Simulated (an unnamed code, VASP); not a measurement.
**One calculation of Al3Co2Ni, two programs**

File INCAR:

```
PREC = Accurate
ENCUT = 600
EDIFF = 1E-6
ISMEAR = 0
SIGMA = 0.1
LREAL = F
LASPH = T
NELM = 200
ALGO = Normal
ISIF = 2
LWAVE = F
LCHARG = T
ISPIN = 2
MAGMOM = 0 0 0 3 3 2
LORBIT = 11
LMAXMIX = 4
GGA = PE
LELF = T
LVHAR = T
NBANDS = 32
GGA_COMPAT = F
```

The input KPOINTS:

```
Automatic mesh
0
Gamma
  6 6 2
```

The input POSCAR:

```
Al3Co2Ni
1.0
    2.9603967700      0.0000000000      0.0000000000
    0.0000000000      2.9603967700      0.0000000000
    0.0000000000      0.0000000000      8.8811903100
Al Co Ni
3 2 1
Direct
    0.0000000000      0.0000000000      0.8333333300
    0.0000000000      0.0000000000      0.5000000000
    0.0000000000      0.0000000000      0.1666666700
    0.5000000000      0.5000000000      0.6666666700
    0.5000000000      0.5000000000      0.3333333300
    0.5000000000      0.5000000000      0.0000000000
```

Input for the unnamed code:

```yaml
crystal:
  lattice:
    - [2.96039677, 0.0, 0.0]
    - [0.0, 2.96039677, 0.0]
    - [0.0, 0.0, 8.88119031]
  atoms:
    - { symbol: Al, position: [0.0, 0.0, 0.83333333] }
    - { symbol: Al, position: [0.0, 0.0, 0.5] }
    - { symbol: Al, position: [0.0, 0.0, 0.16666667] }
    - { symbol: Co, position: [0.5, 0.5, 0.66666667], spin: 3.0 }
    - { symbol: Co, position: [0.5, 0.5, 0.33333333], spin: 3.0 }
    - { symbol: Ni, position: [0.5, 0.5, 0.0], spin: 2.0 }
basis:
  ecutwfc: 420
kpoints:
  mp_grid: { grid: [6, 6, 2] }
hamiltonian:
  xc: pbe
scf:
  occupations: { method: gaussian, width: 0.1 }
  lower_state_search: "off"
output:
  forces: true
  stress: true
  eigenvalues: true
  populations: true
magnetization:
  spin_polarized: true
```

Alike in both runs: task single point; functional PBE; k mesh 6 × 6 × 2; occupations gaussian, width 0.1 eV; collinear spin.

|  | VASP | unnamed code |
| --- | --- | --- |
| version | VASP 6.6.1 | unnamed code |
| potentials or method | VASP PAW PBE potentials, release 64 (Al, Co, Ni) | scalar-relativistic, plane waves, PAW |
| plane-wave cutoff (eV) | 600 | 420 |
| valence electrons in the cell | 37 | 61 |

```tsv
	VASP	unnamed code	unnamed code less VASP
gap on the k mesh at the Fermi level (eV)	none	none	-
pressure (GPa)	-13.0	-12.9	+0.06
traceless stress, the component that is largest in VASP (GPa)	-0.78	-0.82	-0.042
rms of the force components (eV/Å)	0.137	0.137	+0.0002
net moment per atom (μB)	0.14	0.14	+0.003
size of the moment on the site where the two differ most (μB)	0.48	0.49	+0.015
```

Site moments also hang on the region over which each program counts them. Atom by atom the forces differ by 0.001 eV/Å (rms over components). A gap of «none» marks a metal or a gap that the smearing closes. VASP's potentials hold 37 valence electrons a cell and the unnamed code's 61, so a difference there can come from the potentials and not from the codes.

How long it took:

- unnamed code: 7.2 s of wall time on 1 thread of an Intel Xeon Platinum 8488C (Sapphire Rapids), started by `dft run input.yaml --threads 1 --pin off --max-ram 2560MiB --backend cpu --events-out ev --progress --plain --runs-dir out`.

Each run was timed once on a host shared with other jobs, which can slow it. A time includes anything else that the run computed. The unnamed code was a development build.
